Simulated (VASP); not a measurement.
A run of VASP 6.6.1 is set up as follows.

File INCAR:

```
SYSTEM = FeCuSO
PREC = Accurate ; ENCUT = 520
EDIFF = 1E-7 ; ISMEAR = -1
SIGMA = 0.1 ; LREAL = .False.
LASPH = .True. ; NELM = 80
ALGO = Normal ; ISIF = 2
LWAVE = .False. ; LCHARG = .False.
GGA = PE ; NBANDS = 41
```

The input KPOINTS:

```
regular mesh
0
Gamma
  5 5 2
  0 0 0
```

POSCAR

```
FeCuSO
1.0
    3.7863880000      0.0000000000      0.0000000000
    0.0000000000      3.7863880000      0.0000000000
    0.0000000000      0.0000000000      8.5646720000
Cu S Fe O
2 2 2 2
Direct
    0.7500000000      0.2500000000      0.5000000000
    0.2500000000      0.7500000000      0.5000000000
    0.2500000000      0.2500000000      0.3442000000
    0.7500000000      0.7500000000      0.6558000000
    0.2500000000      0.7500000000      0.0000000000
    0.7500000000      0.2500000000      0.0000000000
    0.2500000000      0.2500000000      0.9256000000
    0.7500000000      0.7500000000      0.0744000000
```

Potentials or basis: VASP PAW PBE potentials, release 64 (Cu, S, Fe, O).

Launch:

```console
$ cat potpaw_PBE.64/Cu/POTCAR potpaw_PBE.64/S/POTCAR potpaw_PBE.64/Fe/POTCAR potpaw_PBE.64/O/POTCAR > POTCAR
$ mpirun -np 1 vasp_std > vasp.out
```

(1) Predict the band gap on the k mesh.

(2) Predict the largest force.

(3) Estimate the pressure.

Results:

(1) zero (band 31 reaches 4.16 eV, above the bottom of band 32 at 3.47 eV).

(2) 0.769 eV/Å.

(3) -7.7 GPa.

Caveat: the k points lie up to 0.37 Å⁻¹ apart; the run has no spin polarisation; semilocal functionals often make such compounds metallic where correlation or magnetic order opens a gap, which also shifts bond lengths.

Cost: the PBE single point behind this (8 atoms in its input) took 70 s on one MPI rank of Intel Xeon Platinum 8488C (Sapphire Rapids). The host was shared with other jobs.
